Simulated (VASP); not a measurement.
# Ca3NF (Pm-3m) in VASP: single point with r2SCAN

Aim: the single point of Ca3NF with r2SCAN.

Everything below comes from runs of VASP 6.6.1. Logs are shortened: lines on timing, memory, paths and dates and some standing lists are left out, and cuts for length are marked.

### Step 1. The cell of the first run

It takes space group Pm-3m (No. 221, cubic). Conventional cell: a = 4.636 Å, b = 4.636 Å, c = 4.636 Å, α = 90.00°, β = 90.00°, γ = 90.00°. Ca (site symmetry 4/mmm) has 2 N at 2.32 Å within 3.1 Å. Within 3.1 Å of N (site symmetry m-3m) lie 6 Ca at 2.32 Å. F (site symmetry m-3m) has 12 Ca at 3.28 Å and 8 N at 4.01 Å within 4.3 Å.

### Step 2. Single point, r2SCAN

POSCAR reads:

```
Ca3NF
1.0
    4.6355340000      0.0000000000      0.0000000000
    0.0000000000      4.6355340000      0.0000000000
    0.0000000000      0.0000000000      4.6355340000
Ca N F
3 1 1
Direct
    0.0000000000      0.5000000000      0.5000000000
    0.5000000000      0.0000000000      0.5000000000
    0.5000000000      0.5000000000      0.0000000000
    0.5000000000      0.5000000000      0.5000000000
    0.0000000000      0.0000000000      0.0000000000
```

INCAR.step1 reads:

```
SYSTEM = Ca3NF
ALGO = Normal
EDIFF = 1E-5
ENCUT = 660
GGA = PE
GGA_COMPAT = .False.
ISMEAR = -1
LASPH = .True.
LCHARG = .False.
LREAL = .False.
LWAVE = .True.
NBANDS = 29
NELM = 120
PREC = Accurate
SIGMA = 0.1
```

INCAR.step2 reads:

```
SYSTEM = Ca3NF
ALGO = Normal
EDIFF = 1E-6
ENCUT = 660
GGA_COMPAT = .False.
ISIF = 2
ISMEAR = -1
ISTART = 1
LASPH = .True.
LCHARG = .False.
LMIXTAU = .True.
LREAL = .False.
LWAVE = .False.
METAGGA = R2SCAN
NBANDS = 29
NELM = 120
PREC = Accurate
SIGMA = 0.1
```

KPOINTS reads:

```
k-points
0
Gamma
  7 7 7
  0 0 0
```

Potentials or basis: VASP PAW PBE potentials, release 64 (Ca_sv, N, F).

Command:

```bash
$ cat potpaw_PBE.64/Ca_sv/POTCAR potpaw_PBE.64/N/POTCAR potpaw_PBE.64/F/POTCAR > POTCAR
$ cp INCAR.step1 INCAR
$ mpirun -np 1 vasp_std > vasp.out
$ cp INCAR.step2 INCAR
$ mpirun -np 1 vasp_std > vasp.out
```

OUTCAR:

```text
SYSTEM = Ca3NF
   EDIFF = 1E-6
   ENCUT = 660
   ISIF = 2
   ISMEAR = -1
   ISTART = 1
   LASPH = .True.
   LREAL = .False.
   METAGGA = R2SCAN
   NELM = 120
   PREC = Accurate

 ion  position               nearest neighbor table
   1  0.000  0.500  0.500-   4 2.32   4 2.32
   2  0.500  0.000  0.500-   4 2.32   4 2.32
   3  0.500  0.500  0.000-   4 2.32   4 2.32
   4  0.500  0.500  0.500-   1 2.32   2 2.32   3 2.32   3 2.32   2 2.32   1 2.32
   5  0.000  0.000  0.000-

  LATTYP: Found a simple cubic cell.
 ALAT       =     4.6355340000

  Lattice vectors:

 A1 = (   4.6355340000,   0.0000000000,   0.0000000000)
 A2 = (   0.0000000000,   4.6355340000,   0.0000000000)
 A3 = (   0.0000000000,   0.0000000000,   4.6355340000)

Analysis of symmetry for initial positions (statically):
=====================================================================
 Subroutine PRICEL returns:
 Original cell was already a primitive cell.

 Routine SETGRP: Setting up the symmetry group for a
 simple cubic supercell.

 Subroutine GETGRP returns: Found 48 space group operations
 (whereof 48 operations were pure point group operations)
 out of a pool of 48 trial point group operations.

The static configuration has the point symmetry O_h .

Analysis of symmetry for dynamics (positions and initial velocities):
=====================================================================
 Subroutine PRICEL returns:
 Original cell was already a primitive cell.

 Routine SETGRP: Setting up the symmetry group for a
 simple cubic supercell.

 Subroutine GETGRP returns: Found 48 space group operations
 (whereof 48 operations were pure point group operations)
 out of a pool of 48 trial point group operations.

The dynamic configuration has the point symmetry O_h .

 Subroutine INISYM returns: Found 48 space group operations
 (whereof 48 operations are pure point group operations),
 and found     1 'primitive' translations

----------------------------------------------------------------------------------------

                                     Primitive cell

  volume of cell :      99.6092

  direct lattice vectors                    reciprocal lattice vectors
     4.635534000  0.000000000  0.000000000     0.215724877  0.000000000  0.000000000
     0.000000000  4.635534000  0.000000000     0.000000000  0.215724877  0.000000000
     0.000000000  0.000000000  4.635534000     0.000000000  0.000000000  0.215724877

  length of vectors
     4.635534000  4.635534000  4.635534000     0.215724877  0.215724877  0.215724877

  position of ions in fractional coordinates (direct lattice)
     0.000000000  0.500000000  0.500000000
     0.500000000  0.000000000  0.500000000
     0.500000000  0.500000000  0.000000000
     0.500000000  0.500000000  0.500000000
     0.000000000  0.000000000  0.000000000

  ion indices of the primitive-cell ions
   primitive index   ion index
                 1           1
                 2           2
                 3           3
                 4           4
                 5           5

----------------------------------------------------------------------------------------

 KPOINTS: k-points

Automatic generation of k-mesh.
 Grid dimensions read from file:
 generate k-points for:    7    7    7

 Generating k-lattice:

  Cartesian coordinates                     Fractional coordinates (reciprocal lattice)
     0.030817840  0.000000000  0.000000000     0.142857143  0.000000000  0.000000000
     0.000000000  0.030817840  0.000000000     0.000000000  0.142857143  0.000000000
     0.000000000  0.000000000  0.030817840     0.000000000  0.000000000  0.142857143

  Length of vectors
     0.030817840  0.030817840  0.030817840

  Shift w.r.t. Gamma in fractional coordinates (k-lattice)
     0.000000000  0.000000000  0.000000000

 Subroutine IBZKPT returns following result:
 ===========================================

 Found     20 irreducible k-points:

 Following reciprocal coordinates:
            Coordinates               Weight
  0.000000  0.000000  0.000000      1.000000
  0.142857  0.000000  0.000000      6.000000
  0.285714  0.000000  0.000000      6.000000
  0.428571  0.000000  0.000000      6.000000
  0.142857  0.142857  0.000000     12.000000
  0.285714  0.142857  0.000000     24.000000
[... 12 lines left out ...]
  0.428571  0.428571  0.285714     24.000000
  0.428571  0.428571  0.428571      8.000000
   k-points           NKPTS =     20   k-points in BZ     NKDIM =     20   number of bands    NBANDS=     29
   number of dos      NEDOS =    301   number of ions     NIONS =      5
   total plane-waves  NPLWV =  64000
   dimension x,y,z NGX =    40 NGY =   40 NGZ =   40
   dimension x,y,z NGXF=    80 NGYF=   80 NGZF=   80
   ions per type =               3   1   1
   NGX,Y,Z   is equivalent  to a cutoff of  14.35, 14.35, 14.35 a.u.
   NGXF,Y,Z  is equivalent  to a cutoff of  28.69, 28.69, 28.69 a.u.
 SYSTEM =  Ca3NF
   PREC   = accura    normal or accurate (medium, high low for compatibility)
   ISTART =      1    job   : 0-new  1-cont  2-samecut
   ICHARG =      0    charge: 1-file 2-atom 10-const
   ISPIN  =      1    spin polarized calculation?
   LNONCOLLINEAR =      F non collinear calculations
   LSORBIT =      F    spin-orbit coupling
   LASPH  =      T    aspherical Exc in radial PAW
   ENCUT  =  660.0 eV  48.51 Ry    6.96 a.u.   9.71  9.71  9.71*2*pi/ulx,y,z
   NELM   =    120;   NELMIN=  2; NELMDL=  0     # of ELM steps
   EDIFF  = 0.1E-05   stopping-criterion for ELM
   LREAL  =      F    real-space projection
   EDIFFG = 0.1E-04   stopping-criterion for IOM
   NSW    =      0    number of steps for IOM
   IBRION =     -1    ionic relax: 0-MD 1-quasi-New 2-CG
   NFREE  =      0    steps in history (QN), initial steepest desc. (CG)
   ISIF   =      2    stress and relaxation
   ISYM   =      2    0-nonsym 1-usesym 2-fastsym
   POTIM  = 0.5000    time-step for ionic-motion
   TEBEG  =    0.0;   TEEND  =   0.0 temperature during run
   PSTRESS=    0.0 pullay stress
   NELECT =      42.0000    total number of electrons
   NUPDOWN=      -1.0000    fix difference up-down
   EMIN   =  10.00;   EMAX   =-10.00  energy-range for DOS
   EFERMI =   0.00;   METHOD = LEGACY
   ISMEAR =    -1;   SIGMA  =   0.10  broadening in eV -4-tet -1-fermi 0-gaus
   EFERMI_NEDOS =   21; number of points for ismear=-14 and -15
   IALGO  =     38    algorithm
   IMIX   =      4    mixing-type and parameters
     AMIX     =   0.40;   BMIX     =  1.00
     AMIX_MAG =   1.60;   BMIX_MAG =  1.00
  volume/ion in A,a.u.               =      19.92       134.44
  Fermi-wavevector in a.u.,A,eV,Ry     =   1.227604  2.319834 20.504124  1.507011
  Thomas-Fermi vector in A             =   2.362561
   LORBIT       =      0    0 simple, 1 ext, 2 COOP (PROOUT), +10 PAW based schemes
   METAGGA = R2SCAN    functional components
   LHFCALC =     F    Hartree Fock is set to
   AEXX    =    0.0000 exact exchange contribution
   IVDW    =     0    specifies the selected vdW correction
   LEPSILON=     F    determine dielectric tensor
   LRPA    =     F    only Hartree local field effects (RPA)
 non-spin polarized calculation
  energy-cutoff  :      660.00
  volume of cell :       99.61
 maximum number of plane-waves:      3887
 NGX is ok and might be reduce to    40

 number of electron      42.0000021 magnetization

 Free energy of the ion-electron system (eV)
  ---------------------------------------------------
  ext. energy  EPLUGINS =         0.00000000
  ---------------------------------------------------
  free energy    TOTEN  =       -38.49154921 eV

  energy without entropy =      -38.40094641  energy(sigma->0) =      -38.44624781

 E-fermi :   4.4442     XC(G=0):  -9.6507

 val. band max:        4.3737048038   @ k =   0.1429   0.1429   0.0000
 cond. band min:       4.4544895688   @ k =   0.1429   0.1429   0.0000
 fundamental gap:      0.0807847650
 Fermi energy:         4.4442248419

 k-point     1 :       0.0000    0.0000    0.0000
  band No.  band energies     occupation
      1     -39.0605      2.00000
      2     -38.9232      2.00000
      3     -38.9232      2.00000
      4     -20.9258      2.00000
      5     -19.4868      2.00000
      6     -19.4868      2.00000
[... 21 lines left out ...]
     28       8.2627      0.00000
     29       8.2627      0.00000

 k-point     2 :       0.1429    0.0000    0.0000
  band No.  band energies     occupation
      1     -39.0544      2.00000
      2     -38.9291      2.00000
      3     -38.9231      2.00000
      4     -20.9283      2.00000
      5     -19.4720      2.00000
      6     -19.4720      2.00000
[... 21 lines left out ...]
     28       8.2707      0.00000
     29       8.2707      0.00000

 k-point     3 :       0.2857    0.0000    0.0000
  band No.  band energies     occupation
      1     -39.0381      2.00000
      2     -38.9451      2.00000
      3     -38.9229      2.00000
      4     -20.9339      2.00000
      5     -19.4331      2.00000
      6     -19.4331      2.00000
[... 21 lines left out ...]
     28       8.0060      0.00000
     29       8.3097      0.00000

 k-point     4 :       0.4286    0.0000    0.0000
  band No.  band energies     occupation
      1     -39.0188      2.00000
      2     -38.9641      2.00000
      3     -38.9227      2.00000
      4     -20.9383      2.00000
      5     -19.3908      2.00000
      6     -19.3908      2.00000
[... 469 lines left out ...]
     28       7.0182      0.00000
     29       7.0840      0.00000

 k-point    19 :       0.4286    0.4286    0.2857
  band No.  band energies     occupation
      1     -38.9777      2.00000
      2     -38.9650      2.00000
      3     -38.9595      2.00000
      4     -20.9284      2.00000
      5     -19.7374      2.00000
      6     -19.4881      2.00000
[... 21 lines left out ...]
     28       6.9439      0.00000
     29       7.0033      0.00000

 k-point    20 :       0.4286    0.4286    0.4286
  band No.  band energies     occupation
      1     -38.9717      2.00000
      2     -38.9649      2.00000
      3     -38.9649      2.00000
      4     -20.9227      2.00000
      5     -19.8252      2.00000
      6     -19.4951      2.00000
[... 21 lines left out ...]
     28       7.0395      0.00000
     29       7.0539      0.00000

------------------------ aborting loop because EDIFF is reached ----------------------------------------

  FORCE on cell =-STRESS in cart. coord.  units (eV):
  Direction    XX          YY          ZZ          XY          YZ          ZX
  --------------------------------------------------------------------------------------
  -------------------------------------------------------------------------------------
  Total        4.8182092      4.8182092      4.8182092      0.0000000     -0.0000000      0.0000000
  in kB       77.4991474     77.4991474     77.4991474      0.0000000     -0.0000000      0.0000000
  external PRESSURE =      77.4991474 kB  Pullay stress =       0.0000000 kB

 VOLUME and BASIS-vectors are now :
 -----------------------------------------------------------------------------
  energy-cutoff  :      660.00
  volume of cell :       99.61
      direct lattice vectors                 reciprocal lattice vectors
     4.635534000  0.000000000  0.000000000     0.215724877  0.000000000  0.000000000
     0.000000000  4.635534000  0.000000000     0.000000000  0.215724877  0.000000000
     0.000000000  0.000000000  4.635534000     0.000000000  0.000000000  0.215724877

 POSITION                                       TOTAL-FORCE (eV/Angst)
 -----------------------------------------------------------------------------------
      0.00000      2.31777      2.31777         0.000000      0.000000      0.000000
      2.31777      0.00000      2.31777         0.000000      0.000000      0.000000
      2.31777      2.31777      0.00000         0.000000      0.000000      0.000000
      2.31777      2.31777      2.31777         0.000000      0.000000      0.000000
      0.00000      0.00000      0.00000         0.000000      0.000000      0.000000
 -----------------------------------------------------------------------------------
    total drift:                               -0.000000     -0.000000     -0.000000

  FREE ENERGIE OF THE ION-ELECTRON SYSTEM (eV)
  ---------------------------------------------------
  free  energy   TOTEN  =       -38.4915492096 eV

  energy  without entropy=      -38.4009464125  energy(sigma->0) =      -38.44624781
```

It took 4.8 min on 1 thread of Intel Xeon (Emerald Rapids), shared host; peak memory 0.3 GiB.

Results:

```yaml
Free_energy: -38.4915 eV
Pressure: 7.7 GPa
Band_gap_on_the_k_mesh: zero (bands 21 and 22 overlap by 0.54 eV)
```

Levels at points of the mesh, in eV from the Fermi level:
```tsv
k point	band 19	band 20	band 21	band 22	band 23	band 24
(0.00, 0.00, 0.00)	-2.39	-2.39	-2.39	-0.28	-0.28	0.57
```

Caveat: the cell stands under pressure; the PAW data sets were made with another functional, which shifts forces and pressure a little.

The gap in the log of VASP goes by the Fermi energy; the results here count the filled bands.